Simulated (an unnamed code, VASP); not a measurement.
**Si: VASP beside the unnamed code**

File INCAR:

```
  PREC = Accurate
  ENCUT = 500
  EDIFF = 1E-7
  ISMEAR = 0
  SIGMA = 0.02
  LREAL = False
  LASPH = True
  NELM = 120
  ALGO = Normal
  ISIF = 3
  LWAVE = False
  LCHARG = False
  GGA = PE
  IVDW = 12
  IBRION = 2
  NSW = 100
  EDIFFG = -0.002
  GGA_COMPAT = False
  NELMIN = 4
```

Contents of KPOINTS:

```
regular mesh
0
Gamma
  12 12 12
```

The input POSCAR:

```
Si
1.0
    0.0000000000      2.7107384823      2.7107384823
    2.7107384823      0.0000000000      2.7107384823
    2.7107384823      2.7107384823      0.0000000000
Si
2
Direct
    0.0000000000      0.0000000000      0.0000000000
    0.2500000000      0.2500000000      0.2500000000
```

Input for the unnamed code:

```yaml
crystal:
  lattice:
    - [0.0, 2.7107384823, 2.7107384823]
    - [2.7107384823, 0.0, 2.7107384823]
    - [2.7107384823, 2.7107384823, 0.0]
  atoms:
    - { symbol: Si, position: [0.0, 0.0, 0.0] }
    - { symbol: Si, position: [0.25, 0.25, 0.25] }
basis:
  ecutwfc: 420
kpoints:
  mp_grid: { grid: [12, 12, 12] }
hamiltonian:
  xc: pbe
  dispersion: d3bj
scf:
  occupations: { method: gaussian, width: 0.02 }
output:
  forces: true
  stress: true
  eigenvalues: true
  write_density: true
  write_potential: true
  elf: true
  volumetric_format: npy
relax:
  adjacent_minimum: "off"
  f_tol: 0.002
  max_steps: 80
  cell: { stress_tol: 0.02 }
```

Alike in both runs: task relaxation of cell and atoms; functional PBE; dispersion D3(BJ); k mesh 12 × 12 × 12; occupations gaussian, width 0.02 eV; no spin polarisation.

```csv
,VASP,unnamed code
version,VASP 6.6.1,unnamed code
potentials or method,"VASP PAW PBE potentials, release 64 (Si)","scalar-relativistic, plane waves, PAW"
plane-wave cutoff (eV),500,420
valence electrons in the cell,8,8
```

|  | VASP | unnamed code | unnamed code less VASP |
| --- | --- | --- | --- |
| gap on the k mesh at the Fermi level, each at its own relaxed structure (eV) | 0.56 | 0.56 | 0.000 |
| relaxed volume (Å³/atom) | 19.90 | 19.92 | +0.019 |
| relaxed length of the cell vector where the two differ most in proportion (Å) | 3.832 | 3.834 | +0.0012 |

Run times:

- unnamed code: 1.2 s of wall time on 2 threads of an AMD EPYC 9R45 (Zen 5), started by `dft run input.yaml --threads 2 --pin off --max-ram 5120MiB --backend cpu --events-out ev --progress --plain --runs-dir out`.

Each run was timed once on a host shared with other jobs, which can slow it. The unnamed code's time covers its whole relaxation, of 2 steps. The unnamed code was a development build. These times show the scale of the cost.
